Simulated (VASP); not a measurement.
Write the native input for VASP 6.6.1 that does the following.

```
Task                   : single point
Functional             : r2SCAN
Potentials or basis    : VASP PAW PBE potentials, release 64 (S, Mg)
Cutoff                 : 340 eV
k mesh                 : 7 × 7 × 7
Occupations            : gaussian, width 0.03 eV
Spin                   : no spin polarisation
Tolerance level        : standard
Purpose                : forces
Further INCAR settings : ALGO = Normal; EDIFF = 1e-06
```

The structure of MgS lies in POSCAR:

```
MgS
1.0
    0.0000000000      2.6016500000      2.6276665000
    2.6016500000      0.0000000000      2.6276665000
    2.6016500000      2.6016500000      0.0000000000
S Mg
1 1
Direct
    0.5000000000      0.5000000000      0.5000000000
    0.0096092900      0.0096092900     -0.0096092900
```

This cell differs from its parent crystal: last atom moved by 0.05 Å along z, cell strained by +1.0% along z.

One way to write it, as run:

INCAR

```
  METAGGA = R2SCAN
  ISMEAR = 0
  SIGMA = 0.03
  LWAVE = False
  LCHARG = False
  ISIF = 2
  PREC = Accurate
  LASPH = True
  LREAL = False
  ALGO = Normal
  EDIFF = 1E-6
  NELM = 120
  GGA_COMPAT = False
  ENCUT = 340
  EFERMI = MIDGAP
  LMIXTAU = True
```

KPOINTS

```
Automatic mesh
0
Gamma
  7 7 7
  0 0 0
```

Potentials or basis: VASP PAW PBE potentials, release 64 (S, Mg).

Launch:

```sh
$ cat potpaw_PBE.64/S/POTCAR potpaw_PBE.64/Mg/POTCAR > POTCAR
$ mpirun -np 1 vasp_std > vasp.out
```

Results of the run:

```
Pressure               : -1.1 GPa
Largest force          : 0.115 eV/Å
Band gap on the k mesh : 3.59 eV (least direct gap 4.51 eV)
```

Caveat: the cell differs from its parent crystal (last atom moved by 0.05 Å along z, cell strained by +1.0% along z); the PAW data sets were made with another functional, which shifts forces and pressure a little.

Wall time 25 s on 1 thread of AMD EPYC 9R45 96-Core Processor (Zen 5) (shared host), peak memory 0.11 GiB.
